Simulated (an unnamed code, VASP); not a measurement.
**Two plane-wave programs on Sb**

File INCAR:

```
SYSTEM = Sb
PREC = Accurate ; ENCUT = 400
EDIFF = 1E-6 ; ISMEAR = 0
SIGMA = 0.04 ; LREAL = .False.
LASPH = .True. ; NELM = 120
ALGO = Normal ; ISIF = 2
LWAVE = .False. ; LCHARG = .False.
LDIPOL = .True. ; IDIPOL = 3
DIPOL = 0.5 0.5 0.631 ; GGA = RE
IVDW = 12 ; NBANDS = 24
GGA_COMPAT = .False. ; NELMDL = -8
```

Contents of KPOINTS:

```
regular mesh
0
Gamma
  6 6 1
  0 0 0
```

POSCAR

```
Sb
1.0
    7.1245206884      0.0000000000      0.0000000000
   -3.5622603442      6.1700159059      0.0000000000
    0.0000000000      0.0000000000     22.7300000000
Sb
6
Direct
    0.6666670000      0.6666670000      0.5953169895
    0.3372313933      0.9954806978      0.5951449050
    1.0085460040      0.3356102139      0.5950956751
    0.3380728195      0.3292693554      0.6677224564
    1.0004072147      0.6649660104      0.6673501670
    0.6739599780      1.0035183927      0.6676974056
```

Input for the unnamed code:

```yaml
crystal:
  lattice:
    - [7.1245206884, 0.0, 0.0]
    - [-3.5622603442, 6.1700159059, 0.0]
    - [0.0, 0.0, 22.73]
  atoms:
    - { symbol: Sb, position: [0.666667, 0.666667, 0.5953169895] }
    - { symbol: Sb, position: [0.3372313933, 0.9954806978, 0.595144905] }
    - { symbol: Sb, position: [1.008546004, 0.3356102139, 0.5950956751] }
    - { symbol: Sb, position: [0.3380728195, 0.3292693554, 0.6677224564] }
    - { symbol: Sb, position: [1.0004072147, 0.6649660104, 0.667350167] }
    - { symbol: Sb, position: [0.673959978, 1.0035183927, 0.6676974056] }
basis:
  ecutwfc: 420
kpoints:
  mp_grid: { grid: [6, 6, 1] }
hamiltonian:
  xc: revpbe
  dispersion: d3bj
  pseudopotentials: { kind: paw, paw: { folder: soft_1 } }
scf:
  occupations: { method: gaussian, width: 0.04 }
  n_extra_bands: 8
  max_iter: 160
output:
  forces: true
  eigenvalues: true
  write_density: true
  write_potential: true
  elf: true
  volumetric_format: npy
efield:
  axis: 3
  dipole_correction: true
```

Alike in both runs: task single point; functional revPBE; dispersion D3(BJ); k mesh 6 × 6 × 1; occupations gaussian, width 0.04 eV; no spin polarisation.

```csv
,VASP,unnamed code
version,VASP 6.6.1,unnamed code
potentials or method,"VASP PAW PBE potentials, release 64 (Sb)","scalar-relativistic, plane waves, PAW"
plane-wave cutoff (eV),400,420
valence electrons in the cell,30,90
```

|  | VASP | unnamed code | unnamed code less VASP |
| --- | --- | --- | --- |
| gap on the k mesh at the Fermi level (eV) | 1.30 | 1.29 | -0.005 |
| least direct gap on the mesh (eV) | 1.53 | 1.50 | -0.029 |
| rms of the force components (eV/Å) | 0.043 | 0.042 | -0.0014 |

VASP's potentials were made for PBE, not for revPBE. Atom by atom the forces differ by 0.043 eV/Å (rms over components). VASP's potentials hold 30 valence electrons a cell and the unnamed code's 90, so a difference there can come from the potentials and not from the codes. The unnamed code's warnings: xc potential rough in thin density.

Spin-orbit coupling is off throughout.

How long it took:

|  | unnamed code | VASP |
| --- | --- | --- |
| wall time | 34 s | not given |
| run on | 4 threads | 1 core |
| processor | Intel Xeon Platinum 8259CL (Skylake/Cascade Lake) | virtual AMD Turin |
| launch command | `dft run input.yaml --threads 4 --pin off --max-ram 10240MiB --backend cpu --events-out ev --progress --plain --runs-dir out` | `mpirun -np 1 vasp_std > vasp.out` |

Each time is that of a single run on a shared host, so it is rough. A run may also have computed things that aren't shown. The unnamed code was a development build. These times show the scale of the cost.
